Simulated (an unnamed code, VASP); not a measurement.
**Two plane-wave programs on Ti14N16O**

```xyz
31
Lattice="-4.2466 4.2466 4.2466 4.2466 -4.2466 4.2466 4.2466 4.2466 -4.2466" Properties=species:S:1:pos:R:3 pbc="T T T"
O     0.9735   -0.3827    2.2186
Ti    4.4598    1.9900   -2.1522
Ti    4.2070    0.0336    0.1000
Ti    4.2121   -2.0500    2.1034
Ti    2.1923    4.1749   -2.0565
Ti    2.0349    2.0133    0.0523
Ti    2.2472   -2.3014    4.2801
Ti   -0.0991    4.2649   -0.1009
Ti    0.0242    2.3237    2.1380
Ti    0.2233   -0.0163    4.0871
Ti    4.2731    2.0702    2.1292
Ti   -2.2017    4.3214    2.1436
Ti   -2.1244    2.2666    4.2095
Ti    2.3683    4.2027    1.9868
Ti    2.2371    2.2735    4.2101
N     2.1746    2.1502   -2.1103
N     2.2472    0.0143   -0.0920
N     2.2145   -2.3178    2.1040
N     6.3241   -0.0016    0.0101
N     0.0191    2.1924    0.0076
N    -0.1585    0.3022    2.1263
N     4.3234    2.1375   -0.0320
N     4.2972   -0.0116    2.1280
N    -2.0829    2.1458    2.1270
N     2.1686    4.2242   -0.0006
N     2.1527    2.1725    2.1212
N     2.2077    0.0238    4.3896
N     0.0534    6.3364    0.0076
N     0.0345    4.2868    2.1153
N     0.0279    2.1469    4.2426
N     0.0642    0.0067    6.2303
```

Alike in both runs: functional PBE; k mesh 1 × 1 × 1; occupations methfessel-paxton of order 1, width 0.1 eV; no spin polarisation.

The unnamed code relaxed the structure, and its values are those at the end. VASP's run is a single point on that final structure, the one shown.

```csv
,VASP,unnamed code
version,VASP 6.6.1,unnamed code
potentials or method,"VASP PAW PBE potentials, release 64 (O, Ti_sv, N), cutoff 520 eV",plane-wave PAW DFT
valence electrons in the cell,254,254
```

VASP gave:

```
rms of the force components (eV/Å) : 0.050
```

**Question.** What did the unnamed code give for the same quantities?

**Answer.** rms of the force components (eV/Å): 0.007.

The unnamed code's warnings: smearing energy in gap.

How long it took:

|  | unnamed code | VASP |
| --- | --- | --- |
| wall time | 58 s | not given |
| run on | 8 threads | 1 core |
| processor | AMD EPYC (Zen 3) | Intel Xeon 8259CL |
| launch command | `dft run input.yaml --threads 8 --pin off --max-ram 19783MiB --backend cpu --events-out ev --progress --plain --runs-dir out` | `mpirun -np 1 vasp_gam > vasp.out` |

Each time is that of a single run on a host shared with other jobs, which can slow it. The unnamed code's time covers its whole relaxation, of 21 steps. The unnamed code was a development build.
